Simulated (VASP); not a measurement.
Wanted: the native input for a VASP 6.6.1 run.

- Task: single point
- Functional: PBE
- Potentials or basis: VASP PAW PBE potentials, release 64 (Sn_d, O)
- Cutoff: 600 eV
- k mesh: 3 × 3 × 5
- Occupations: fermi-dirac, width 0.02 eV
- Spin: no spin polarisation
- Dipole correction: no
- Further INCAR settings: ALGO = Normal; EDIFF = 1e-06; NBANDS = 35

The structure of SnO2 lies in POSCAR:

```
SnO2
1.0
    4.8515712987      0.0000000000      0.0000000000
    0.0000000000      4.8515712987      0.0000000000
    0.0000000000      0.0000000000      3.2529669469
Sn O
2 4
Direct
    0.0000000000      0.0000000000      0.0000000000
    0.5000000000      0.5000000000      0.5000000000
    0.3065865594      0.3065865594      0.0000000000
    0.1934134406      0.8065865594      0.5000000000
    0.6934134406      0.6934134406      0.0000000000
    0.8065865594      0.1934134406      0.5000000000
```

These files were run (other wordings do the same):

INCAR

```
PREC = Accurate ; ENCUT = 600
EDIFF = 1E-6 ; ISMEAR = -1
SIGMA = 0.02 ; LREAL = False
LASPH = True ; NELM = 120
ALGO = Normal ; ISIF = 2
LWAVE = False ; LCHARG = False
GGA = PE ; NBANDS = 35
GGA_COMPAT = False
```

KPOINTS

```
regular mesh
0
Gamma
  3 3 5
```

Potentials or basis: VASP PAW PBE potentials, release 64 (Sn_d, O).

The run is started by

```console
$ cat potpaw_PBE.64/Sn_d/POTCAR potpaw_PBE.64/O/POTCAR > POTCAR
$ mpirun -np 1 vasp_std > vasp.out
```

Results of the run:

| Quantity | Value |
| --- | --- |
| Pressure | -2.2 GPa |
| Largest force | 0.035 eV/Å |
| Band gap on the k mesh | 0.51 eV |

Caveat: the k points lie up to 0.43 Å⁻¹ apart; semilocal functionals underestimate gaps, and a narrow one can read as zero; spin-orbit coupling is left out, which moves the levels of the heavy elements.

It took 37 s on 1 thread of Intel Xeon 8481C, on a shared host, peak memory 0.2 GiB.
